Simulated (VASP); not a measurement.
# Na27SeF26 (a cell with a defect) in VASP: single point with PBE

Aim: the single point of Na27SeF26 (a cell with a defect) with PBE.

All numbers are computed with VASP 6.6.1; they aren't measurements. Logs are shortened: lines on timing, memory, paths and dates and some standing lists are left out, and cuts for length are marked.

## Step 1: The cell of the first run

The cell holds a defect, 54 atoms: a = 9.843 Å, b = 9.843 Å, c = 9.843 Å, α = 60.00°, β = 60.00°, γ = 60.00°.

## Step 2: Single point, PBE, collinear spin

Input file INCAR:

```
  ALGO = Normal
  EDIFF = 1E-7
  ENCUT = 520
  GGA = PE
  ISIF = 2
  ISMEAR = -1
  ISPIN = 2
  LASPH = True
  LCHARG = False
  LORBIT = 11
  LREAL = Auto
  LUSENCCL = False
  LWAVE = False
  MAGMOM = 0 0 0 0 0 0 0 0 0 0 0 0 0 0 0 0 0 0 0 0 0 0 0 0 0 0 0 1 0 0 0 0 0 0 0 0 0 0 0 0 0 0 0 0 0 0 0 0 0 0 0 0 0 0
  NBANDS = 226
  NELM = 150
  PREC = Accurate
  SIGMA = 0.01
```

Input file KPOINTS:

```
k-points
0
Gamma
  3 3 3
```

Input file POSCAR:

```
Na27SeF26
1.0
    0.0000000000      6.9600000000      6.9600000000
    6.9600000000      0.0000000000      6.9600000000
    6.9600000000      6.9600000000      0.0000000000
Na Se F
27 1 26
Direct
    0.0003441560      0.0003441560      0.0003441560
   -0.0192564323     -0.0192564323      0.3525897656
    0.0003441560      0.0003441560      0.6656341986
   -0.0192564323      0.3525897656     -0.0192564323
   -0.0192564323      0.3525897656      0.3525897656
   -0.0003073025      0.3336406359      0.6666666667
    0.0003441560      0.6656341986      0.0003441560
   -0.0003073025      0.6666666667      0.3336406359
   -0.0003073025      0.6666666667      0.6666666667
    0.3525897656     -0.0192564323     -0.0192564323
    0.3525897656     -0.0192564323      0.3525897656
    0.3336406359     -0.0003073025      0.6666666667
    0.3525897656      0.3525897656     -0.0192564323
    0.3329891773      0.3329891773      0.3329891773
    0.3329891773      0.3329891773      0.6676991348
    0.3336406359      0.6666666667     -0.0003073025
    0.3329891773      0.6676991348      0.3329891773
    0.3336406359      0.6666666667      0.6666666667
    0.6656341986      0.0003441560      0.0003441560
    0.6666666667     -0.0003073025      0.3336406359
    0.6666666667     -0.0003073025      0.6666666667
    0.6666666667      0.3336406359     -0.0003073025
    0.6676991348      0.3329891773      0.3329891773
    0.6666666667      0.3336406359      0.6666666667
    0.6666666667      0.6666666667     -0.0003073025
    0.6666666667      0.6666666667      0.3336406359
    0.6666666667      0.6666666667      0.6666666667
    0.1666666667      0.1666666667      0.1666666667
    0.1666666667      0.1666666667      0.5062998332
    0.1666666667      0.1666666667      0.8270335001
    0.1666666667      0.5062998332      0.1666666667
    0.1653836214      0.5004276818      0.5004276818
    0.1666666667      0.5062998332      0.8270335001
    0.1666666667      0.8270335001      0.1666666667
    0.1666666667      0.8270335001      0.5062998332
    0.1679497119      0.8329056516      0.8329056516
    0.5062998332      0.1666666667      0.1666666667
    0.5004276818      0.1653836214      0.5004276818
    0.5062998332      0.1666666667      0.8270335001
    0.5004276818      0.5004276818      0.1653836214
    0.5004276818      0.5004276818      0.5004276818
    0.5060402743      0.5060402743      0.8272930590
    0.5062998332      0.8270335001      0.1666666667
    0.5060402743      0.8272930590      0.5060402743
    0.5060402743      0.8272930590      0.8272930590
    0.8270335001      0.1666666667      0.1666666667
    0.8270335001      0.1666666667      0.5062998332
    0.8329056516      0.1679497119      0.8329056516
    0.8270335001      0.5062998332      0.1666666667
    0.8272930590      0.5060402743      0.5060402743
    0.8272930590      0.5060402743      0.8272930590
    0.8329056516      0.8329056516      0.1679497119
    0.8272930590      0.8272930590      0.5060402743
    0.8329056516      0.8329056516      0.8329056516
```

Potentials or basis: VASP PAW PBE potentials, release 64 (Na_pv, Se, F).

Run with:

```
$ cat potpaw_PBE.64/Na_pv/POTCAR potpaw_PBE.64/Se/POTCAR potpaw_PBE.64/F/POTCAR > POTCAR
$ mpirun -np 1 vasp_std > vasp.out
```

OUTCAR:

```text
EDIFF = 1E-7
   ENCUT = 520
   GGA = PE
   ISIF = 2
   ISMEAR = -1
   ISPIN = 2
   LASPH = True
   LORBIT = 11
   LREAL = Auto
   NELM = 150
   PREC = Accurate

 ion  position               nearest neighbor table
   1  0.000  0.000  0.000-  30 2.32  34 2.32  46 2.32  36 2.33  48 2.33  52 2.33
   2  0.981  0.981  0.353-  53 2.14  28 2.59
   3  0.000  0.000  0.666-  35 2.32  47 2.32  29 2.32  54 2.33  48 2.33  36 2.33
   4  0.981  0.353  0.981-  51 2.14  28 2.59
   5  0.981  0.353  0.353-  50 2.14  28 2.59
   6  1.000  0.334  0.667-  30 2.28  29 2.28  32 2.31  48 2.31  51 2.32  50 2.32
   7  0.000  0.666  0.000-  33 2.32  49 2.32  31 2.32  54 2.33  52 2.33  36 2.33
   8  1.000  0.667  0.334-  34 2.28  31 2.28  32 2.31  52 2.31  53 2.32  50 2.32
   9  1.000  0.667  0.667-  33 2.28  35 2.28  54 2.31  32 2.31  53 2.32  51 2.32
  10  0.353  0.981  0.981-  45 2.14  28 2.59
  11  0.353  0.981  0.353-  44 2.14  28 2.59
  12  0.334  1.000  0.667-  30 2.28  29 2.28  38 2.31  36 2.31  45 2.32  44 2.32
  13  0.353  0.353  0.981-  42 2.14  28 2.59
  14  0.333  0.333  0.333-  29 2.32  31 2.32  37 2.32  32 2.33  38 2.33  40 2.33
  15  0.333  0.333  0.668-  30 2.32  33 2.32  39 2.32  38 2.33  32 2.33  41 2.33
  16  0.334  0.667  1.000-  34 2.28  31 2.28  40 2.31  36 2.31  45 2.32  42 2.32
  17  0.333  0.668  0.333-  34 2.32  35 2.32  43 2.32  40 2.33  32 2.33  41 2.33
[... 23 lines left out ...]
  41  0.500  0.500  0.500-  18 2.31  24 2.31  26 2.31  23 2.33  17 2.33  15 2.33
  42  0.506  0.506  0.827-  13 2.14  27 2.24  24 2.32  18 2.32  16 2.32  22 2.32
  43  0.506  0.827  0.167-  25 2.28  26 2.28  17 2.32  19 2.32
  44  0.506  0.827  0.506-  11 2.14  27 2.24  26 2.32  18 2.32  12 2.32  20 2.32
  45  0.506  0.827  0.827-  10 2.14  27 2.24  16 2.32  12 2.32  25 2.32  21 2.32
  46  0.827  0.167  0.167-  20 2.28  22 2.28  23 2.32   1 2.32
  47  0.827  0.167  0.506-  21 2.28  24 2.28  23 2.32   3 2.32
  48  0.833  0.168  0.833-  24 2.31  22 2.31   6 2.31   1 2.33   3 2.33  19 2.33
  49  0.827  0.506  0.167-  25 2.28  26 2.28  23 2.32   7 2.32
  50  0.827  0.506  0.506-   5 2.14  27 2.24  26 2.32  24 2.32   8 2.32   6 2.32
  51  0.827  0.506  0.827-   4 2.14  27 2.24  22 2.32   6 2.32  25 2.32   9 2.32
  52  0.833  0.833  0.168-  26 2.31  20 2.31   8 2.31   1 2.33   7 2.33  19 2.33
  53  0.827  0.827  0.506-   2 2.14  27 2.24  20 2.32   8 2.32  21 2.32   9 2.32
  54  0.833  0.833  0.833-   9 2.31  21 2.31  25 2.31  19 2.33   7 2.33   3 2.33

  LATTYP: Found a face centered cubic cell.
 ALAT       =    13.9200000000

  Lattice vectors:

 A1 = (   0.0000000000,   6.9600000000,   6.9600000000)
 A2 = (   6.9600000000,   0.0000000000,   6.9600000000)
 A3 = (   6.9600000000,   6.9600000000,   0.0000000000)

Analysis of symmetry for initial positions (statically):
=====================================================================
 Subroutine PRICEL returns:
 Original cell was already a primitive cell.

 Routine SETGRP: Setting up the symmetry group for a
 face centered cubic supercell.

 Subroutine GETGRP returns: Found 48 space group operations
 (whereof  6 operations were pure point group operations)
 out of a pool of 48 trial point group operations.

The static configuration has the point symmetry C_3v.
 The point group associated with its full space group is O_h .

Analysis of symmetry for dynamics (positions and initial velocities):
=====================================================================
 Subroutine PRICEL returns:
 Original cell was already a primitive cell.

 Routine SETGRP: Setting up the symmetry group for a
 face centered cubic supercell.

 Subroutine GETGRP returns: Found 48 space group operations
 (whereof  6 operations were pure point group operations)
 out of a pool of 48 trial point group operations.

The dynamic configuration has the point symmetry C_3v.
 The point group associated with its full space group is O_h .

Analysis of structural, dynamic, and magnetic symmetry:
=====================================================================
 Subroutine PRICEL returns:
 Original cell was already a primitive cell.

 Routine SETGRP: Setting up the symmetry group for a
 face centered cubic supercell.

 Subroutine GETGRP returns: Found 48 space group operations
 (whereof  6 operations were pure point group operations)
 out of a pool of 48 trial point group operations.

[... 177 lines left out ...]
   ICHARG =      2    charge: 1-file 2-atom 10-const
   ISPIN  =      2    spin polarized calculation?
   LNONCOLLINEAR =      F non collinear calculations
   LSORBIT =      F    spin-orbit coupling
   LASPH  =      T    aspherical Exc in radial PAW
   ENCUT  =  520.0 eV  38.22 Ry    6.18 a.u.  18.30 18.30 18.30*2*pi/ulx,y,z
   NELM   =    150;   NELMIN=  2; NELMDL= -5     # of ELM steps
   EDIFF  = 0.1E-06   stopping-criterion for ELM
   LREAL  =      T    real-space projection
   EDIFFG = 0.1E-05   stopping-criterion for IOM
   NSW    =      0    number of steps for IOM
   IBRION =     -1    ionic relax: 0-MD 1-quasi-New 2-CG
   NFREE  =      0    steps in history (QN), initial steepest desc. (CG)
   ISIF   =      2    stress and relaxation
   ISYM   =      2    0-nonsym 1-usesym 2-fastsym
   POTIM  = 0.5000    time-step for ionic-motion
   TEBEG  =    0.0;   TEEND  =   0.0 temperature during run
   PSTRESS=    0.0 pullay stress
   NELECT =     377.0000    total number of electrons
   NUPDOWN=      -1.0000    fix difference up-down
   EMIN   =  10.00;   EMAX   =-10.00  energy-range for DOS
   EFERMI =   0.00;   METHOD = LEGACY
   ISMEAR =    -1;   SIGMA  =   0.01  broadening in eV -4-tet -1-fermi 0-gaus
   EFERMI_NEDOS =   21; number of points for ismear=-14 and -15
   IALGO  =     38    algorithm
   IMIX   =      4    mixing-type and parameters
     AMIX     =   0.40;   BMIX     =  1.00
     AMIX_MAG =   1.60;   BMIX_MAG =  1.00
  volume/ion in A,a.u.               =      12.49        84.27
  Fermi-wavevector in a.u.,A,eV,Ry     =   1.348661  2.548599 24.747443  1.818886
  Thomas-Fermi vector in A             =   2.476311
   LORBIT       =     11    0 simple, 1 ext, 2 COOP (PROOUT), +10 PAW based schemes
   GGA     = PE    functional components
   LHFCALC =     F    Hartree Fock is set to
   AEXX    =    0.0000 exact exchange contribution
   IVDW    =     0    specifies the selected vdW correction
   LEPSILON=     F    determine dielectric tensor
   LRPA    =     F    only Hartree local field effects (RPA)
 spin polarized calculation
  energy-cutoff  :      520.00
  volume of cell :      674.31
 maximum number of plane-waves:     18178
 NGX is ok and might be reduce to    80

 number of electron     377.0000001 magnetization       1.0000000

 Free energy of the ion-electron system (eV)
  ---------------------------------------------------
  ext. energy  EPLUGINS =         0.00000000
  ---------------------------------------------------
  free energy    TOTEN  =      -225.44719492 eV

  energy without entropy =     -225.43547353  energy(sigma->0) =     -225.44133422

 E-fermi :   0.6705     XC(G=0):  -9.2506

 val. band max:        0.6692549080   @ k =  -0.3333   0.3333   0.0000
 cond. band min:       0.6818929832   @ k =   0.3333   0.0000   0.0000
 fundamental gap:      0.0126380752
 Fermi energy:         0.6705400243

 spin component 1

 k-point     1 :       0.0000    0.0000    0.0000
  band No.  band energies     occupation
      1     -21.7879      1.00000
      2     -21.7879      1.00000
      3     -21.7879      1.00000
      4     -21.7848      1.00000
      5     -21.6767      1.00000
      6     -21.6767      1.00000
[... 801 lines left out ...]
    199       8.3086      0.00000
    200       8.5392      0.00000
 Fermi energy:         0.6705400243

 spin component 2

 k-point     1 :       0.0000    0.0000    0.0000
  band No.  band energies     occupation
      1     -21.7859      1.00000
      2     -21.7859      1.00000
      3     -21.7859      1.00000
      4     -21.7819      1.00000
      5     -21.6744      1.00000
      6     -21.6744      1.00000
[... 801 lines left out ...]
    199       8.3411      0.00000
    200       8.6079      0.00000
 [bands above 200 left out]

------------------------ aborting loop because EDIFF is reached ----------------------------------------

  FORCE on cell =-STRESS in cart. coord.  units (eV):
  Direction    XX          YY          ZZ          XY          YZ          ZX
  --------------------------------------------------------------------------------------
  -------------------------------------------------------------------------------------
  Total       17.9688844     17.9688844     17.9688844     -0.0000000      0.0000000      0.0000000
  in kB       42.6947015     42.6947015     42.6947015     -0.0000000      0.0000000      0.0000000
  external PRESSURE =      42.6947015 kB  Pullay stress =       0.0000000 kB

 VOLUME and BASIS-vectors are now :
 -----------------------------------------------------------------------------
  energy-cutoff  :      520.00
  volume of cell :      674.31
      direct lattice vectors                 reciprocal lattice vectors
     0.000000000  6.960000000  6.960000000    -0.071839080  0.071839080  0.071839080
     6.960000000  0.000000000  6.960000000     0.071839080 -0.071839080  0.071839080
     6.960000000  6.960000000  0.000000000     0.071839080  0.071839080 -0.071839080

 POSITION                                       TOTAL-FORCE (eV/Angst)
 -----------------------------------------------------------------------------------
      0.00479      0.00479      0.00479         0.004484      0.004484      0.004484
      9.28000      9.28000     13.65195         0.000000      0.000000      0.014922
      4.63521      4.63521      0.00479        -0.004484     -0.004484      0.004484
      9.28000     13.65195      9.28000         0.000000      0.014922      0.000000
      4.90805      9.28000      9.28000        -0.014922      0.000000      0.000000
      6.96214     11.59786      9.28000        -0.002469      0.002469      0.000000
[... 46 lines left out ...]
      9.28000      9.28000     11.51592         0.000000      0.000000     -0.001578
     11.59405     11.59405     11.59405        -0.004372     -0.004372     -0.004372
 -----------------------------------------------------------------------------------
    total drift:                               -0.000034     -0.000034     -0.000034

  FREE ENERGIE OF THE ION-ELECTRON SYSTEM (eV)
  ---------------------------------------------------
  free  energy   TOTEN  =      -225.4471949181 eV

  energy  without entropy=     -225.4354735267  energy(sigma->0) =     -225.44133422

 total charge

# of ion       s       p       d       tot
------------------------------------------
    1        0.049   5.994   0.000   6.043
    2        0.064   6.005   0.000   6.068
    3        0.049   5.994   0.000   6.043
    4        0.064   6.005   0.000   6.068
    5        0.064   6.005   0.000   6.068
    6        0.052   5.997   0.000   6.050
[... 46 lines left out ...]
   53        1.729   4.394   0.000   6.124
   54        1.729   4.381   0.000   6.109
--------------------------------------------------
tot         47.886 278.370   0.004 326.260

 magnetization (x)

# of ion       s       p       d       tot
------------------------------------------
    1       -0.000  -0.000   0.000  -0.000
    2        0.002   0.002   0.000   0.004
    3       -0.000  -0.000   0.000  -0.000
    4        0.002   0.002   0.000   0.004
    5        0.002   0.002   0.000   0.004
    6       -0.000   0.000   0.000  -0.000
[... 46 lines left out ...]
   53       -0.000   0.000   0.000   0.000
   54       -0.000   0.000   0.000   0.000
--------------------------------------------------
tot          0.021   0.610   0.000   0.631
```

It took 7.4 min on 1 × NVIDIA H100 80GB with 1 thread of AMD EPYC 7R13 (Zen 3), shared host; peak memory 2.4 GiB.

Results:

| Item | Value |
| --- | --- |
| Free energy | -225.4472 eV |
| Pressure | 4.3 GPa |
| Largest force | 0.015 eV/Å |
| Band gap on the k mesh | zero (filled and empty bands overlap) |
| Net moment | 1.00 μB per cell |
| Site moments | Na -0.00, +0.00 (each value once); Se +0.50; F +0.01, +0.00 (each value once) μB |
| Valence electrons inside the program's atomic spheres | Na 6.04, 6.07, 6.05 (each value once); Se 3.94; F 6.11, 6.12 (each value once) |

Forces in eV/Å, atoms in the order of the input:
```
Na   0.004  0.004  0.004
Na   0.000  0.000  0.015
Na  -0.004 -0.004  0.004
Na   0.000  0.015  0.000
Na  -0.015  0.000  0.000
Na  -0.002  0.002  0.000
Na  -0.004  0.004 -0.004
Na  -0.002  0.000  0.002
Na   0.000  0.002  0.002
Na   0.015  0.000  0.000
Na   0.000 -0.015  0.000
Na   0.002 -0.002  0.000
Na   0.000  0.000 -0.015
Na  -0.004 -0.004 -0.004
Na   0.004  0.004 -0.004
Na   0.002  0.000 -0.002
Na   0.004 -0.004  0.004
Na   0.000 -0.002 -0.002
Na   0.004 -0.004 -0.004
Na   0.000 -0.002  0.002
Na   0.002  0.000  0.002
Na   0.000  0.002 -0.002
Na  -0.004  0.004  0.004
Na  -0.002  0.000 -0.002
Na   0.002  0.002  0.000
Na  -0.002 -0.002  0.000
Na   0.000  0.000  0.000
Se   0.000  0.000  0.000
F   -0.001 -0.001  0.000
F    0.001  0.001  0.000
F   -0.001  0.000 -0.001
F    0.004 -0.004 -0.004
F    0.000  0.001 -0.001
F    0.001  0.000  0.001
F    0.000 -0.001  0.001
F   -0.004  0.004  0.004
F    0.000 -0.001 -0.001
F   -0.004  0.004 -0.004
F    0.001  0.000 -0.001
F   -0.004 -0.004  0.004
F    0.004  0.004  0.004
F    0.000  0.000  0.002
F    0.001 -0.001  0.000
F    0.000  0.002  0.000
F   -0.002  0.000  0.000
F    0.000  0.001  0.001
F   -0.001  0.000  0.001
F    0.004 -0.004  0.004
F   -0.001  0.001  0.000
F    0.002  0.000  0.000
F    0.000 -0.002  0.000
F    0.004  0.004 -0.004
F    0.000  0.000 -0.002
F   -0.004 -0.004 -0.004
```
